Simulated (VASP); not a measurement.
# BRu4 (F-43m) in VASP: single point with PBE

Aim: the single point of BRu4 with PBE.

Program: VASP 6.6.1. These are calculated values, not measurements. Logs are shortened: lines on timing, memory, paths and dates and some standing lists are left out, and cuts for length are marked.

## 1. The cell of the first run

It takes space group F-43m (No. 216, cubic). Conventional cell: a = 6.991 Å, b = 6.991 Å, c = 6.991 Å, α = 90.00°, β = 90.00°, γ = 90.00°. Within 3.8 Å of B (site symmetry -43m) lie 12 Ru at 2.90 Å. Ru (site symmetry 3m) has 6 Ru at 2.46 to 2.48 Å and 3 B at 2.90 Å within 3.3 Å.

The cell was generated, and may not be a known phase.

## 2. Single point, PBE

Input file INCAR:

```
SYSTEM = BRu4
ALGO     = Normal         ! electronic algorithm
EDIFF    = 1E-6           ! SCF threshold, eV
ENCUT    = 500            ! plane-wave cutoff, eV
GGA      = PE             ! functional
GGA_COMPAT= .FALSE.      
ISIF     = 2              ! what is computed and relaxed
ISMEAR   = 0              ! smearing method
LASPH    = .TRUE.         ! aspherical terms in the spheres
LCHARG   = .TRUE.         ! write CHGCAR
LELF     = .TRUE.         ! ELF
LREAL    = .FALSE.        ! projectors in reciprocal space
LVHAR    = .TRUE.       
LWAVE    = .FALSE.        ! write WAVECAR
NBANDS   = 38             ! bands
NELM     = 120            ! most SCF steps
PREC     = Accurate       ! precision mode
SIGMA    = 0.2            ! smearing width, eV
```

Input file KPOINTS:

```
k-points
0
G
  5 5 5
  0 0 0
```

Input file POSCAR:

```
BRu4
1.0
    0.0000000000      3.4956507901      3.4956507901
    3.4956507901      0.0000000000      3.4956507901
    3.4956507901      3.4956507901      0.0000000000
B Ru
1 4
Direct
    0.5000000000      0.5000000000      0.5000000000
    0.8746287287      0.8746287287      0.8746287287
    0.8746287287      0.8746287287      0.3761138140
    0.8746287287      0.3761138140      0.8746287287
    0.3761138140      0.8746287287      0.8746287287
```

Potentials or basis: VASP PAW PBE potentials, release 64 (B, Ru_pv).

Command:

```console
cat potpaw_PBE.64/B/POTCAR potpaw_PBE.64/Ru_pv/POTCAR > POTCAR
mpirun -np 1 vasp_std > vasp.out
```

OUTCAR:

```text
SYSTEM = BRu4
   EDIFF = 1E-6
   ENCUT = 500
   GGA = PE
   ISIF = 2
   ISMEAR = 0
   LASPH = .TRUE.
   LREAL = .FALSE.
   NELM = 120
   PREC = Accurate

 ion  position               nearest neighbor table
   1  0.500  0.500  0.500-
   2  0.875  0.875  0.875-   3 2.46   4 2.46   5 2.46   5 2.48   4 2.48   3 2.48
   3  0.875  0.875  0.376-   2 2.46   4 2.46   5 2.46   4 2.48   5 2.48   2 2.48
   4  0.875  0.376  0.875-   2 2.46   3 2.46   5 2.46   5 2.48   3 2.48   2 2.48
   5  0.376  0.875  0.875-   2 2.46   3 2.46   4 2.46   4 2.48   3 2.48   2 2.48

  LATTYP: Found a face centered cubic cell.
 ALAT       =     6.9913015802

  Lattice vectors:

 A1 = (   0.0000000000,   3.4956507901,   3.4956507901)
 A2 = (   3.4956507901,   0.0000000000,   3.4956507901)
 A3 = (   3.4956507901,   3.4956507901,   0.0000000000)

Analysis of symmetry for initial positions (statically):
=====================================================================
 Subroutine PRICEL returns:
 Original cell was already a primitive cell.

 Routine SETGRP: Setting up the symmetry group for a
 face centered cubic supercell.

 Subroutine GETGRP returns: Found 24 space group operations
 (whereof 24 operations were pure point group operations)
 out of a pool of 48 trial point group operations.

The static configuration has the point symmetry T_d .

Analysis of symmetry for dynamics (positions and initial velocities):
=====================================================================
 Subroutine PRICEL returns:
 Original cell was already a primitive cell.

 Routine SETGRP: Setting up the symmetry group for a
 face centered cubic supercell.

 Subroutine GETGRP returns: Found 24 space group operations
 (whereof 24 operations were pure point group operations)
 out of a pool of 48 trial point group operations.

The dynamic configuration has the point symmetry T_d .

 Subroutine INISYM returns: Found 24 space group operations
 (whereof 24 operations are pure point group operations),
 and found     1 'primitive' translations

----------------------------------------------------------------------------------------

                                     Primitive cell

  volume of cell :      85.4307
[... 69 lines left out ...]
   NGXF,Y,Z  is equivalent  to a cutoff of  24.21, 24.21, 24.21 a.u.
 SYSTEM =  BRu4
   PREC   = accura    normal or accurate (medium, high low for compatibility)
   ISTART =      0    job   : 0-new  1-cont  2-samecut
   ICHARG =      2    charge: 1-file 2-atom 10-const
   ISPIN  =      1    spin polarized calculation?
   LNONCOLLINEAR =      F non collinear calculations
   LSORBIT =      F    spin-orbit coupling
   LASPH  =      T    aspherical Exc in radial PAW
   ENCUT  =  500.0 eV  36.75 Ry    6.06 a.u.   9.01  9.01  9.01*2*pi/ulx,y,z
   NELM   =    120;   NELMIN=  2; NELMDL= -5     # of ELM steps
   EDIFF  = 0.1E-05   stopping-criterion for ELM
   LREAL  =      F    real-space projection
[... 7 lines left out ...]
   TEBEG  =    0.0;   TEEND  =   0.0 temperature during run
   PSTRESS=    0.0 pullay stress
   NELECT =      59.0000    total number of electrons
   NUPDOWN=      -1.0000    fix difference up-down
   EMIN   =  10.00;   EMAX   =-10.00  energy-range for DOS
   EFERMI =   0.00;   METHOD = LEGACY
   ISMEAR =     0;   SIGMA  =   0.20  broadening in eV -4-tet -1-fermi 0-gaus
   EFERMI_NEDOS =   21; number of points for ismear=-14 and -15
   IALGO  =     38    algorithm
   IMIX   =      4    mixing-type and parameters
     AMIX     =   0.40;   BMIX     =  1.00
     AMIX_MAG =   1.60;   BMIX_MAG =  1.00
  volume/ion in A,a.u.               =      17.09       115.30
  Fermi-wavevector in a.u.,A,eV,Ry     =   1.447063  2.734553 28.490485  2.093992
  Thomas-Fermi vector in A             =   2.565061
   LORBIT       =      0    0 simple, 1 ext, 2 COOP (PROOUT), +10 PAW based schemes
   GGA     = PE    functional components
   LHFCALC =     F    Hartree Fock is set to
   AEXX    =    0.0000 exact exchange contribution
   IVDW    =     0    specifies the selected vdW correction
   LEPSILON=     F    determine dielectric tensor
   LRPA    =     F    only Hartree local field effects (RPA)
 non-spin polarized calculation
 Gauss-broadening in eV      SIGMA  =   0.20
  energy-cutoff  :      500.00
  volume of cell :       85.43
 maximum number of plane-waves:      2184
   NGX = 17   NGY = 17   NGZ = 17

 number of electron      58.9999978 magnetization

 Free energy of the ion-electron system (eV)
  ---------------------------------------------------
  ext. energy  EPLUGINS =         0.00000000
  ---------------------------------------------------
  free energy    TOTEN  =       -34.84375169 eV

  energy without entropy =      -34.67591368  energy(sigma->0) =      -34.75983268

 E-fermi :   7.5172     XC(G=0): -11.6253

 val. band max:        7.5050297948   @ k =  -0.2000   0.2000   0.0000
 cond. band min:       7.5318083538   @ k =  -0.4000   0.4000   0.2000
 fundamental gap:      0.0267785590
 Fermi energy:         7.5171666557

 k-point     1 :       0.0000    0.0000    0.0000
  band No.  band energies     occupation
      1     -36.9968      2.00000
      2     -35.9227      2.00000
      3     -35.9227      2.00000
      4     -35.9227      2.00000
      5     -35.5469      2.00000
      6     -35.5469      2.00000
[... 399 lines left out ...]
     37      10.6688      0.00000
     38      11.8848      0.00000

------------------------ aborting loop because EDIFF is reached ----------------------------------------

  FORCE on cell =-STRESS in cart. coord.  units (eV):
  Direction    XX          YY          ZZ          XY          YZ          ZX
  --------------------------------------------------------------------------------------
  -------------------------------------------------------------------------------------
  Total        0.3610958      0.3610958      0.3610958      0.0000000     -0.0000000      0.0000000
  in kB        6.7720312      6.7720312      6.7720312      0.0000000     -0.0000000      0.0000000
  external PRESSURE =       6.7720312 kB  Pullay stress =       0.0000000 kB

 VOLUME and BASIS-vectors are now :
 -----------------------------------------------------------------------------
  energy-cutoff  :      500.00
  volume of cell :       85.43
      direct lattice vectors                 reciprocal lattice vectors
     0.000000000  3.495650790  3.495650790    -0.143034882  0.143034882  0.143034882
     3.495650790  0.000000000  3.495650790     0.143034882 -0.143034882  0.143034882
     3.495650790  3.495650790  0.000000000     0.143034882  0.143034882 -0.143034882

 POSITION                                       TOTAL-FORCE (eV/Angst)
 -----------------------------------------------------------------------------------
      3.49565      3.49565      3.49565         0.000000     -0.000000      0.000000
      6.11479      6.11479      6.11479         0.008711      0.008711      0.008711
      4.37216      4.37216      6.11479        -0.008711     -0.008711      0.008711
      4.37216      6.11479      4.37216        -0.008711      0.008711     -0.008711
      6.11479      4.37216      4.37216         0.008711     -0.008711     -0.008711
 -----------------------------------------------------------------------------------
    total drift:                               -0.000001     -0.000001     -0.000001

  FREE ENERGIE OF THE ION-ELECTRON SYSTEM (eV)
  ---------------------------------------------------
  free  energy   TOTEN  =       -34.8437516918 eV

  energy  without entropy=      -34.6759136775  energy(sigma->0) =      -34.75983268
```

OSZICAR:

```text
N       E                     dE             d eps       ncg     rms          rms(c)
DAV:   1     0.660218821580E+03    0.66022E+03   -0.34492E+04   760   0.155E+03
DAV:   2    -0.171537445973E+02   -0.67737E+03   -0.65739E+03   814   0.492E+02
DAV:   3    -0.361311702360E+02   -0.18977E+02   -0.18138E+02   902   0.862E+01
DAV:   4    -0.364832151948E+02   -0.35204E+00   -0.35093E+00   842   0.100E+01
DAV:   5    -0.364951995252E+02   -0.11984E-01   -0.11982E-01   958   0.165E+00    0.233E+01
DAV:   6    -0.350917576087E+02    0.14034E+01   -0.65410E+00   836   0.172E+01    0.912E+00
DAV:   7    -0.348913302330E+02    0.20043E+00   -0.44765E-01   860   0.379E+00    0.496E+00
DAV:   8    -0.348455350710E+02    0.45795E-01   -0.18760E-01   784   0.288E+00    0.974E-01
DAV:   9    -0.348435744212E+02    0.19606E-02   -0.11380E-02   850   0.670E-01    0.124E-01
DAV:  10    -0.348436259189E+02   -0.51498E-04   -0.62031E-04   898   0.160E-01    0.543E-02
DAV:  11    -0.348437406141E+02   -0.11470E-03   -0.13954E-04   790   0.610E-02    0.218E-02
DAV:  12    -0.348437490536E+02   -0.84395E-05   -0.29802E-05   856   0.274E-02    0.387E-03
DAV:  13    -0.348437515867E+02   -0.25331E-05   -0.45894E-06   714   0.846E-03    0.231E-03
DAV:  14    -0.348437516918E+02   -0.10505E-06   -0.59667E-07   518   0.360E-03
   1 F= -.34843752E+02 E0= -.34759833E+02  d E =-.167838E+00
```

stdout:

```text
POSCAR found type information on POSCAR B Ru
 POSCAR found :  2 types and       5 ions
 scaLAPACK will be used
 LDA part: xc-table for (Slater+PW92), standard interpolation
 POSCAR, INCAR and KPOINTS ok, starting setup
 FFT: planning ... GRIDC
 FFT: planning ... GRID_SOFT
 FFT: planning ... GRID
 WAVECAR not read
 entering main loop
```

It used 41 s of CPU time on 1 thread of Intel Xeon 8481C, with other jobs on the host.

Results:

```yaml
Free_energy: -34.8438 eV
Pressure: 0.7 GPa
Largest_force: 0.015 eV/Å
Band_gap_on_the_k_mesh: zero (an odd number of electrons rules out a gap without spin polarisation)
```

Forces in eV/Å, atoms in the order of the input:
```
B    0.000  0.000  0.000
Ru   0.009  0.009  0.009
Ru  -0.009 -0.009  0.009
Ru  -0.009  0.009 -0.009
Ru   0.009 -0.009 -0.009
```

Levels at points of the mesh, in eV from the Fermi level:
```
           k point  band 26  band 27  band 28  band 29  band 30  band 31  band 32  band 33
(0.00, 0.00, 0.00)     0.24     0.32     0.32     0.32     0.49     0.49     1.38     1.38
```

The gap in the log of VASP goes by the Fermi energy; the results here count the filled bands.